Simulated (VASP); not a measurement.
SiC, 2 atoms in the cell. It takes space group F-43m (No. 216, cubic). The conventional cell has a = 4.329 Å, b = 4.329 Å, c = 4.329 Å, α = 90.00°, β = 90.00°, γ = 90.00°. Within 2.5 Å of Si (site symmetry -43m) lie 4 C at 1.87 Å. C (site symmetry -43m) has 4 Si at 1.87 Å within 2.5 Å. 

- Program: VASP 6.6.1
- Task: single point
- Functional: LDA
- Potentials or basis: VASP PAW LDA potentials, release 64 (Si, C)
- Cutoff: 600 eV
- k mesh: 10 × 10 × 10
- Occupations: gaussian, width 0.02 eV
- Spin: no spin polarisation
- Dipole correction: no
- Further INCAR settings: ALGO = Normal; EDIFF = 1e-06; NBANDS = 11

Potentials or basis: VASP PAW LDA potentials, release 64 (Si, C).

The run is started by

```console
$ cat potpaw_LDA.64/Si/POTCAR potpaw_LDA.64/C/POTCAR > POTCAR
$ mpirun -np 1 vasp_std > vasp.out
```

Hardware: 1 thread of Intel Xeon 8481C (shared host).

**Question.** How long does it take, and how much memory?

**Answer.** It took 5.7 s on 1 thread of Intel Xeon 8481C (shared host), peak memory 0.13 GiB. Counts: scf iterations 11, k points 47.
